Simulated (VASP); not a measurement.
Runs of VASP 6.6.1 on CdSiN2. The structure is that of space group P-4m2 (No. 115), or close to it. The cells are those of the table. 

```tsv
level	cell	k mesh	gap on the mesh (eV)	pressure (GPa)	largest force (eV/Å)
PBE	a = 3.000, b = 3.000, c = 5.033 Å, 4 atoms	8 × 8 × 4	1.41	(b)	0.11
PBE	a = 3.034, b = 3.034, c = 5.110 Å, 4 atoms	8 × 8 × 6	1.18	(a)	0.02
PBE	a = 3.063, b = 3.063, c = 5.138 Å, 4 atoms	8 × 8 × 4	1.05	0.7	0.11
PBE	a = 3.123, b = 3.123, c = 5.239 Å, 4 atoms	8 × 8 × 4	0.70	-8.7	0.28
PBE	a = 3.032, b = 3.032, c = 5.086 Å, 4 atoms	8 × 8 × 4	1.23	6.6	-
PBE	a = 3.093, b = 3.093, c = 5.189 Å, 4 atoms	8 × 8 × 4	0.88	(c)	0.20
r2SCAN	a = 2.972, b = 2.972, c = 5.006 Å, 4 atoms	8 × 8 × 4	1.93	15.3	0.11
```

Alike in all rows: task single point; potentials or basis VASP PAW PBE potentials, release 64 (Cd, N, Si); no spin polarisation; cutoff (eV) 520; smearing gaussian 0.01 eV.

Fill in the values left out.

(a) 5.3; (b) 13.6; (c) -4.4.

Caveats: the cell stands under pressure (at least some runs); the cell stands under tension (at least some runs); semilocal functionals underestimate gaps, and a narrow one can read as zero (at least some runs); the PAW data sets were made with another functional, which shifts forces and pressure a little (at least some runs).

A k mesh can miss the band edges, and the runs leave out spin-orbit coupling on Cd.

Wall time of the runs with 4 atoms in the input: PBE single point (6 runs), 16 to 33 s each; r2SCAN single point, 97 s. They ran on one MPI rank of Intel Xeon 8481C. Launch command: `mpirun -np 1 vasp_std > vasp.out`. This isn't a like-for-like benchmark. The hosts were shared, so the times are rough.
